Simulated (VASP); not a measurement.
Input of a VASP 6.6.1 run:

File INCAR:

```
PREC = Accurate
ENCUT = 600
EDIFF = 1E-6
ISMEAR = 0
SIGMA = 0.2
LREAL = False
LASPH = True
NELM = 120
ALGO = Normal
ISIF = 2
LWAVE = False
LCHARG = False
GGA = PE
NBANDS = 26
GGA_COMPAT = False
```

Contents of KPOINTS:

```
regular mesh
0
Gamma
  4 4 2
```

Contents of POSCAR:

```
InReSb2Te
1.0
    4.4666509842      0.0000000000      0.0000000000
   -2.2333254921      3.8682332221      0.0000000000
    0.0000000000      0.0000000000      8.7019442617
In Re Sb Te
1 1 2 1
Direct
    0.0000000000      0.0000000000      0.5000000000
    0.3333333333      0.6666666667      0.0000000000
    0.3333333333      0.6666666667      0.6931583771
    0.3333333333      0.6666666667      0.3068416229
    0.6666666667      0.3333333333      0.0000000000
```

Potentials or basis: VASP PAW PBE potentials, release 64 (In_d, Re, Sb, Te).

Command:

```console
$ cat potpaw_PBE.64/In_d/POTCAR potpaw_PBE.64/Re/POTCAR potpaw_PBE.64/Sb/POTCAR potpaw_PBE.64/Te/POTCAR > POTCAR
$ mpirun -np 1 vasp_std > vasp.out
```

**Question.** Predict the band gap on the k mesh.

**Answer.** Zero (bands 18 and 19 overlap by 1.81 eV).

**Question.** Predict the pressure.

**Answer.** -0.4 GPa.

Forces on the atoms (eV/Å):
```
In   0.000  0.000  0.000
Re   0.000  0.000  0.000
Sb   0.000  0.000  0.002
Sb   0.000  0.000 -0.002
Te   0.000  0.000  0.000
```

Caveat: the k points lie up to 0.41 Å⁻¹ apart, too coarse for converged energies and pressures of a metal; spin-orbit coupling is left out, which moves the levels of the heavy elements.

The PBE single point behind this (5 atoms in its input) took 54 s of wall time on one MPI rank of Intel Xeon 8481C. The host was shared, so the time is rough.
